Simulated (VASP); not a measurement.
# NdBi2S3 (I4mm) in VASP: a series of runs

The runs below take NdBi2S3 through single point, with PBE.

All numbers are computed with VASP 6.6.1; they aren't measurements. Logs are shortened: lines on timing, memory, paths and dates and some standing lists are left out, and cuts for length are marked.

## 1. The cell of the first run

The structure is tetragonal, space group I4mm (No. 107). The conventional cell has a = 5.617 Å, b = 5.617 Å, c = 11.562 Å, α = 90.00°, β = 90.00°, γ = 90.00°. Within 3.7 Å of Nd (site symmetry 4mm) lie 5 S at 2.82 to 2.88 Å and 4 Bi at 3.63 Å. Bi (site symmetry 2mm) has 4 S at 2.58 to 3.20 Å within 3.4 Å. S (site symmetry 2mm) has 2 Bi at 2.58 to 3.20 Å and 2 Nd at 2.82 Å within 3.4 Å. S (site symmetry 4mm) has 4 Bi at 2.87 Å and 1 Nd at 2.88 Å and 4 S at 3.82 Å within 3.9 Å.

The cell was generated, and may not be a known phase.

## 2. Single point, PBE

The input, INCAR:

```
SYSTEM = NdBi2S3
ALGO = Normal ; EDIFF = 1E-6
ENCUT = 500 ; GGA = PE
GGA_COMPAT = .FALSE. ; ISIF = 2
ISMEAR = 0 ; LASPH = .TRUE.
LCHARG = .TRUE. ; LELF = .TRUE.
LMAXMIX = 6 ; LREAL = .FALSE.
LVHAR = .TRUE. ; LWAVE = .FALSE.
NBANDS = 38 ; NELM = 200
PREC = Accurate ; SIGMA = 0.1
```

The input, KPOINTS:

```
k-points
0
G
  8 8 8
  0 0 0
```

The input, POSCAR:

```
NdBi2S3
1.0
   -2.8085763944      2.8085763944      5.7812457503
    2.8085763944     -2.8085763944      5.7812457503
    2.8085763944      2.8085763944     -5.7812457503
Nd Bi S
1 2 3
Direct
    0.1520630640      0.1520630640      0.0000000000
    0.8505586400      0.3505586400      0.5000000000
    0.3505586400      0.8505586400      0.5000000000
    0.6273493808      0.1273493808      0.5000000000
    0.1273493808      0.6273493808      0.5000000000
    0.9033961344      0.9033961344      0.0000000000
```

Potentials or basis: VASP PAW PBE potentials, release 64 (Nd_3, Bi_d, S), 4f in core.

The run is started by

```sh
$ cat potpaw_PBE.64/Nd_3/POTCAR potpaw_PBE.64/Bi_d/POTCAR potpaw_PBE.64/S/POTCAR > POTCAR
$ mpirun -np 1 vasp_std > vasp.out
```

OUTCAR:

```text
SYSTEM = NdBi2S3
   EDIFF = 1E-6
   ENCUT = 500
   GGA = PE
   ISIF = 2
   ISMEAR = 0
   LASPH = .TRUE.
   LREAL = .FALSE.
   NELM = 200
   PREC = Accurate

 ion  position               nearest neighbor table
   1  0.152  0.152  0.000-   4 2.82   5 2.82   5 2.82   4 2.82   6 2.88   2 3.63   3 3.63   3 3.63
                             2 3.63
   2  0.851  0.351  0.500-   4 2.58   6 2.87   6 2.87   5 3.20   1 3.63   1 3.63
   3  0.351  0.851  0.500-   5 2.58   6 2.87   6 2.87   4 3.20   1 3.63   1 3.63
   4  0.627  0.127  0.500-   2 2.58   1 2.82   1 2.82   3 3.20
   5  0.127  0.627  0.500-   3 2.58   1 2.82   1 2.82   2 3.20
   6  0.903  0.903  0.000-   2 2.87   3 2.87   2 2.87   3 2.87   1 2.88

  LATTYP: Found a body centered tetragonal cell.
 ALAT       =     5.6171527888
 C/A-ratio  =     2.0584256714

  Lattice vectors:

 A1 = (  -2.8085763944,   2.8085763944,   5.7812457503)
 A2 = (   2.8085763944,  -2.8085763944,   5.7812457503)
 A3 = (   2.8085763944,   2.8085763944,  -5.7812457503)

Analysis of symmetry for initial positions (statically):
=====================================================================
 Subroutine PRICEL returns:
 Original cell was already a primitive cell.

 Routine SETGRP: Setting up the symmetry group for a
 body centered tetragonal supercell.

 Subroutine GETGRP returns: Found  8 space group operations
 (whereof  8 operations were pure point group operations)
 out of a pool of 16 trial point group operations.

The static configuration has the point symmetry C_4v.

Analysis of symmetry for dynamics (positions and initial velocities):
=====================================================================
 Subroutine PRICEL returns:
 Original cell was already a primitive cell.

 Routine SETGRP: Setting up the symmetry group for a
 body centered tetragonal supercell.

 Subroutine GETGRP returns: Found  8 space group operations
 (whereof  8 operations were pure point group operations)
 out of a pool of 16 trial point group operations.

The dynamic configuration has the point symmetry C_4v.

 Subroutine INISYM returns: Found  8 space group operations
 (whereof  8 operations are pure point group operations),
 and found     1 'primitive' translations

----------------------------------------------------------------------------------------

                                     Primitive cell

  volume of cell :     182.4122

  direct lattice vectors                    reciprocal lattice vectors
    -2.808576394  2.808576394  5.781245750     0.000000000  0.178026135  0.086486550
     2.808576394 -2.808576394  5.781245750     0.178026135  0.000000000  0.086486550
     2.808576394  2.808576394 -5.781245750     0.178026135  0.178026135  0.000000000

  length of vectors
     7.014200250  7.014200250  7.014200250     0.197922278  0.197922278  0.251766974

  position of ions in fractional coordinates (direct lattice)
     0.152063064  0.152063064  0.000000000
     0.850558640  0.350558640  0.500000000
     0.350558640  0.850558640  0.500000000
     0.627349381  0.127349381  0.500000000
     0.127349381  0.627349381  0.500000000
     0.903396134  0.903396134  0.000000000

  ion indices of the primitive-cell ions
   primitive index   ion index
                 1           1
                 2           2
                 3           3
                 4           4
                 5           5
                 6           6

----------------------------------------------------------------------------------------

 KPOINTS: k-points

Automatic generation of k-mesh.
 Grid dimensions read from file:
 generate k-points for:    8    8    8

 Generating k-lattice:

  Cartesian coordinates                     Fractional coordinates (reciprocal lattice)
     0.000000000  0.022253267  0.010810819     0.125000000  0.000000000  0.000000000
     0.022253267  0.000000000  0.010810819     0.000000000  0.125000000  0.000000000
     0.022253267  0.022253267  0.000000000     0.000000000  0.000000000  0.125000000

  Length of vectors
     0.024740285  0.024740285  0.031470872

  Shift w.r.t. Gamma in fractional coordinates (k-lattice)
     0.000000000  0.000000000  0.000000000

 Subroutine IBZKPT returns following result:
 ===========================================

 Found     59 irreducible k-points:

 Following reciprocal coordinates:
            Coordinates               Weight
  0.000000  0.000000  0.000000      1.000000
  0.125000  0.000000  0.000000      8.000000
  0.250000  0.000000  0.000000      8.000000
  0.375000  0.000000 -0.000000      8.000000
  0.500000  0.000000  0.000000      4.000000
  0.125000  0.125000  0.000000      8.000000
[... 16 lines left out ...]
  0.250000  0.125000  0.125000     16.000000
  0.375000  0.125000  0.125000      8.000000
 [... further k-points ...]
   k-points           NKPTS =     59   k-points in BZ     NKDIM =     59   number of bands    NBANDS=     38
   number of dos      NEDOS =    301   number of ions     NIONS =      6
   total plane-waves  NPLWV = 157464
   dimension x,y,z NGX =    54 NGY =   54 NGZ =   54
   dimension x,y,z NGXF=   108 NGYF=  108 NGZF=  108
   ions per type =               1   2   3
   NGX,Y,Z   is equivalent  to a cutoff of  12.80, 12.80, 12.80 a.u.
   NGXF,Y,Z  is equivalent  to a cutoff of  25.60, 25.60, 25.60 a.u.
 SYSTEM =  NdBi2S3
   PREC   = accura    normal or accurate (medium, high low for compatibility)
   ISTART =      0    job   : 0-new  1-cont  2-samecut
   ICHARG =      2    charge: 1-file 2-atom 10-const
   ISPIN  =      1    spin polarized calculation?
   LNONCOLLINEAR =      F non collinear calculations
   LSORBIT =      F    spin-orbit coupling
   LASPH  =      T    aspherical Exc in radial PAW
   ENCUT  =  500.0 eV  36.75 Ry    6.06 a.u.  12.79 12.79 12.79*2*pi/ulx,y,z
   NELM   =    200;   NELMIN=  2; NELMDL= -5     # of ELM steps
   EDIFF  = 0.1E-05   stopping-criterion for ELM
   LREAL  =      F    real-space projection
[... 7 lines left out ...]
   TEBEG  =    0.0;   TEEND  =   0.0 temperature during run
   PSTRESS=    0.0 pullay stress
   NELECT =      59.0000    total number of electrons
   NUPDOWN=      -1.0000    fix difference up-down
   EMIN   =  10.00;   EMAX   =-10.00  energy-range for DOS
   EFERMI =   0.00;   METHOD = LEGACY
   ISMEAR =     0;   SIGMA  =   0.10  broadening in eV -4-tet -1-fermi 0-gaus
   EFERMI_NEDOS =   21; number of points for ismear=-14 and -15
   IALGO  =     38    algorithm
   IMIX   =      4    mixing-type and parameters
     AMIX     =   0.40;   BMIX     =  1.00
     AMIX_MAG =   1.60;   BMIX_MAG =  1.00
  volume/ion in A,a.u.               =      30.40       205.16
  Fermi-wavevector in a.u.,A,eV,Ry     =   1.123762  2.123602 17.181984  1.262840
  Thomas-Fermi vector in A             =   2.260430
   LORBIT       =      0    0 simple, 1 ext, 2 COOP (PROOUT), +10 PAW based schemes
   GGA     = PE    functional components
   LHFCALC =     F    Hartree Fock is set to
   AEXX    =    0.0000 exact exchange contribution
   IVDW    =     0    specifies the selected vdW correction
   LEPSILON=     F    determine dielectric tensor
   LRPA    =     F    only Hartree local field effects (RPA)
 non-spin polarized calculation
 Gauss-broadening in eV      SIGMA  =   0.10
  energy-cutoff  :      500.00
  volume of cell :      182.41
 maximum number of plane-waves:      4654
 NGX is ok and might be reduce to    54
   NGX = 25   NGY = 25   NGZ = 25

 number of electron      59.0000003 magnetization

 Free energy of the ion-electron system (eV)
  ---------------------------------------------------
  ext. energy  EPLUGINS =         0.00000000
  ---------------------------------------------------
  free energy    TOTEN  =       -29.55985412 eV

  energy without entropy =      -29.54745450  energy(sigma->0) =      -29.55365431

 E-fermi :   4.0058     XC(G=0):  -8.9188

 val. band max:        3.9844688752   @ k =   0.2500   0.1250  -0.0000
 cond. band min:       4.0184897945   @ k =  -0.1250   0.1250   0.0000
 fundamental gap:      0.0340209193
 Fermi energy:         4.0058104946

 k-point     1 :       0.0000    0.0000    0.0000
  band No.  band energies     occupation
      1     -33.7566      2.00000
      2     -19.0804      2.00000
      3     -19.0435      2.00000
      4     -19.0226      2.00000
      5     -19.0226      2.00000
      6     -18.9533      2.00000
[... 30 lines left out ...]
     37       8.1129      0.00000
     38       8.1607      0.00000

 k-point     2 :       0.1250    0.0000    0.0000
  band No.  band energies     occupation
      1     -33.7566      2.00000
      2     -19.0788      2.00000
      3     -19.0447      2.00000
      4     -19.0227      2.00000
      5     -19.0226      2.00000
      6     -18.9511      2.00000
[... 30 lines left out ...]
     37       7.8820      0.00000
     38       8.0671      0.00000

 k-point     3 :       0.2500    0.0000    0.0000
  band No.  band energies     occupation
      1     -33.7564      2.00000
      2     -19.0744      2.00000
      3     -19.0482      2.00000
      4     -19.0227      2.00000
      5     -19.0225      2.00000
      6     -18.9449      2.00000
[... 30 lines left out ...]
     37       7.9105      0.00000
     38       7.9841      0.00000

 k-point     4 :       0.3750    0.0000   -0.0000
  band No.  band energies     occupation
      1     -33.7563      2.00000
      2     -19.0681      2.00000
      3     -19.0535      2.00000
      4     -19.0228      2.00000
      5     -19.0224      2.00000
      6     -18.9356      2.00000
[... 30 lines left out ...]
     37       7.8312      0.00000
     38       7.9788      0.00000
[... 703 lines left out ...]
      4     -19.0262      2.00000
      5     -19.0193      2.00000
      6     -18.9388      2.00000
[... 30 lines left out ...]
     37       7.7135      0.00000
     38       8.9214      0.00000

 k-point    23 :       0.2500    0.1250    0.1250
  band No.  band energies     occupation
      1     -33.7561      2.00000
      2     -19.0659      2.00000
      3     -19.0555      2.00000
      4     -19.0273      2.00000
      5     -19.0182      2.00000
      6     -18.9321      2.00000
[... 30 lines left out ...]
     37       7.6676      0.00000
     38       8.6467      0.00000

 k-point    24 :       0.3750    0.1250    0.1250
  band No.  band energies     occupation
      1     -33.7561      2.00000
      2     -19.0617      2.00000
      3     -19.0595      2.00000
      4     -19.0277      2.00000
      5     -19.0179      2.00000
      6     -18.9243      2.00000
[... 30 lines left out ...]
     37       7.6955      0.00000
     38       8.4772      0.00000

 [... further k-points ...]

------------------------ aborting loop because EDIFF is reached ----------------------------------------

  FORCE on cell =-STRESS in cart. coord.  units (eV):
  Direction    XX          YY          ZZ          XY          YZ          ZX
  --------------------------------------------------------------------------------------
  -------------------------------------------------------------------------------------
  Total       -0.0195526     -0.0195526     -0.0180684      0.0000000     -0.0000000      0.0000000
  in kB       -0.1717359     -0.1717359     -0.1586998      0.0000000     -0.0000000      0.0000000
  external PRESSURE =      -0.1673905 kB  Pullay stress =       0.0000000 kB

 VOLUME and BASIS-vectors are now :
 -----------------------------------------------------------------------------
  energy-cutoff  :      500.00
  volume of cell :      182.41
      direct lattice vectors                 reciprocal lattice vectors
    -2.808576394  2.808576394  5.781245750     0.000000000  0.178026135  0.086486550
     2.808576394 -2.808576394  5.781245750     0.178026135  0.000000000  0.086486550
     2.808576394  2.808576394 -5.781245750     0.178026135  0.178026135  0.000000000

 POSITION                                       TOTAL-FORCE (eV/Angst)
 -----------------------------------------------------------------------------------
      0.00000      0.00000      1.75823         0.000000      0.000000     -0.013532
      0.00000      2.80858      4.05333        -0.000000     -0.000000      0.008010
      2.80858      0.00000      4.05333         0.000000      0.000000      0.008010
      0.00000      2.80858      1.47248        -0.000000      0.000000     -0.001794
      2.80858      0.00000      1.47248         0.000000     -0.000000     -0.001794
      0.00000      0.00000     10.44551        -0.000000     -0.000000      0.001100
 -----------------------------------------------------------------------------------
    total drift:                               -0.000001     -0.000001      0.001777

  FREE ENERGIE OF THE ION-ELECTRON SYSTEM (eV)
  ---------------------------------------------------
  free  energy   TOTEN  =       -29.5598541232 eV

  energy  without entropy=      -29.5474545025  energy(sigma->0) =      -29.55365431
```

It took 8.5 min on 1 thread of Intel Xeon 6975P-C (Granite Rapids), shared host; peak memory 0.62 GiB.

What came out:

```
Free energy            : -29.5599 eV
Pressure               : 0.0 GPa
Largest force          : 0.014 eV/Å
Band gap on the k mesh : zero (an odd number of electrons rules out a gap without spin polarisation)
```

Forces in eV/Å, atoms in the order of the input:
```
Nd   0.000  0.000 -0.014
Bi   0.000  0.000  0.008
Bi   0.000  0.000  0.008
S    0.000  0.000 -0.002
S    0.000  0.000 -0.002
S    0.000  0.000  0.001
```

Caveat: spin-orbit coupling is left out, which moves the levels of the heavy elements; the 4f electrons are frozen in the core, so they carry no moment and show no levels; an odd number of electrons without spin polarisation forces a metal; a magnetic or distorted state may lie lower; the run has no spin polarisation. With open d or f shells a metallic result of PBE can be an artefact of self-interaction; +U or a hybrid may open a gap.

## 3. Single point, PBE

The input, INCAR:

```
ALGO = Normal
EDIFF = 1E-6
ENCUT = 500
GGA = PE
GGA_COMPAT = F
ISIF = 2
ISMEAR = 0
LASPH = T
LCHARG = F
LMAXMIX = 6
LREAL = F
LWAVE = F
NBANDS = 38
NELM = 200
PREC = Accurate
SIGMA = 0.1
```

The input, KPOINTS:

```
k-points
0
Gamma
  8 8 8
```

The input, POSCAR:

```
NdBi2S3
1.0
   -2.8089133400      2.8089133400      5.7788381276
    2.8089133400     -2.8089133400      5.7788381276
    2.8089133400      2.8089133400     -5.7788381276
Nd Bi S
1 2 3
Direct
    0.1520276623      0.1520276623      0.0000000000
    0.8506835170      0.3506835170      0.5000000000
    0.3506835170      0.8506835170      0.5000000000
    0.6272434176      0.1272434176      0.5000000000
    0.1272434176      0.6272434176      0.5000000000
    0.9033937085      0.9033937085      0.0000000000
```

Potentials or basis: VASP PAW PBE potentials, release 64 (Nd_3, Bi_d, S), 4f in core.

The run is started by

```sh
$ cat potpaw_PBE.64/Nd_3/POTCAR potpaw_PBE.64/Bi_d/POTCAR potpaw_PBE.64/S/POTCAR > POTCAR
$ mpirun -np 1 vasp_std > vasp.out
```

It took 7.7 min on 1 thread of Intel Xeon 6975P-C (Granite Rapids), shared host; peak memory 0.62 GiB.

It converged, with:

```yaml
Free_energy: -29.5599 eV
Pressure: 0.0 GPa
Largest_force: 0.009 eV/Å
Band_gap_on_the_k_mesh: zero (an odd number of electrons rules out a gap without spin polarisation)
```

Forces in eV/Å, atoms in the order of the input:
```
Nd   0.000  0.000 -0.009
Bi   0.000  0.000 -0.001
Bi   0.000  0.000 -0.001
S    0.000  0.000  0.007
S    0.000  0.000  0.007
S    0.000  0.000 -0.003
```

Levels at points of the mesh, in eV from the Fermi level:
```csv
k point,band 28,band 29,band 30,band 31,band 32,band 33
"(0.00, 0.00, 0.00)",-1.50,-0.14,-0.14,1.64,1.64,2.34
"(0.50, 0.00, 0.00)",-1.33,-0.92,-0.60,0.87,2.71,2.85
"(0.50, 0.50, 0.00)",-1.24,-1.01,0.75,1.17,1.21,2.13
"(0.50, 0.50, 0.50)",-1.32,-0.64,-0.64,1.27,1.75,2.60
```

Caveat: spin-orbit coupling is left out, which moves the levels of the heavy elements; the 4f electrons are frozen in the core, so they carry no moment and show no levels; an odd number of electrons without spin polarisation forces a metal; a magnetic or distorted state may lie lower; the run has no spin polarisation. Spin polarisation is off, so any magnetic state and its effect on volume and gap are missing.

The gap in the log of VASP goes by the Fermi energy; the results here count the filled bands.